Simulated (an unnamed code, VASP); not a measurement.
## One calculation of CoSi, two programs

File INCAR:

```
PREC = Accurate
ENCUT = 520
EDIFF = 1E-6
ISMEAR = 0
SIGMA = 0.15
LREAL = False
LASPH = True
NELM = 100
ALGO = Fast
ISIF = 2
LWAVE = False
LCHARG = True
GGA = PE
LELF = True
LVHAR = True
NBANDS = 36
```

KPOINTS

```
Automatic mesh
0
Gamma
  10 10 10
```

POSCAR

```
CoSi
1.0
    4.3643863315      0.0000000000      0.0000000000
    0.0000000000      4.3643863315      0.0000000000
    0.0000000000      0.0000000000      4.2979235955
Co Si
4 4
Direct
    0.1450189122      0.1450189122      0.1450189122
    0.3549810878      0.8549810878      0.6450189122
    0.6450189122      0.3549810878      0.8549810878
    0.8549810878      0.6450189122      0.3549810878
    0.8431597104      0.8431597104      0.8431597104
    0.6568402896      0.1568402896      0.3431597104
    0.3431597104      0.6568402896      0.1568402896
    0.1568402896      0.3431597104      0.6568402896
```

Input for the unnamed code:

```yaml
crystal:
  lattice:
    - [4.3643863315, 0.0, 0.0]
    - [0.0, 4.3643863315, 0.0]
    - [0.0, 0.0, 4.2979235955]
  atoms:
    - { symbol: Co, position: [0.1450189122, 0.1450189122, 0.1450189122] }
    - { symbol: Co, position: [0.3549810878, 0.8549810878, 0.6450189122] }
    - { symbol: Co, position: [0.6450189122, 0.3549810878, 0.8549810878] }
    - { symbol: Co, position: [0.8549810878, 0.6450189122, 0.3549810878] }
    - { symbol: Si, position: [0.8431597104, 0.8431597104, 0.8431597104] }
    - { symbol: Si, position: [0.6568402896, 0.1568402896, 0.3431597104] }
    - { symbol: Si, position: [0.3431597104, 0.6568402896, 0.1568402896] }
    - { symbol: Si, position: [0.1568402896, 0.3431597104, 0.6568402896] }
basis:
  ecutwfc: 420
kpoints:
  mp_grid: { grid: [10, 10, 10] }
hamiltonian:
  xc: pbe
scf:
  occupations: { method: gaussian, width: 0.15 }
output:
  forces: true
  stress: true
  eigenvalues: true
```

Change from the starting cell: strain -0.015 along x and y, -0.030 along z, atoms carried along.

Alike in both runs: task single point; functional PBE; k mesh 10 × 10 × 10; occupations gaussian, width 0.15 eV; no spin polarisation.

```csv
,VASP,unnamed code
version,VASP 6.6.1,unnamed code
potentials or method,"VASP PAW PBE potentials, release 64 (Co, Si)","scalar-relativistic, plane waves, PAW"
plane-wave cutoff (eV),520,420
valence electrons in the cell,52,84
```

```csv
,VASP,unnamed code,unnamed code less VASP
gap on the k mesh at the Fermi level (eV),none,none,-
pressure (GPa),15.3,15.7,+0.43
"traceless stress, the component that is largest in VASP (GPa)",3.03,3.01,-0.016
rms of the force components (eV/Å),0.072,0.070,-0.0019
```

Atom by atom the forces differ by 0.002 eV/Å (rms over components). A gap of «none» marks a metal or a gap that the smearing closes. The functional is the same, so the differences come from potentials, cutoffs and numerics. VASP's potentials hold 52 valence electrons a cell and the unnamed code's 84, so a difference there can come from the potentials and not from the codes.

Time and hardware:

- unnamed code: 34 s of wall time on 2 threads of an Intel Xeon at 2.7 GHz, started by `dft run input.yaml --threads 2 --pin off --max-ram 5120MiB --backend cpu --events-out ev --progress --plain --runs-dir out`.

Each time is that of a single run on a host shared with other jobs, which can slow it. A run may also have computed things that aren't shown. The unnamed code was a development build.
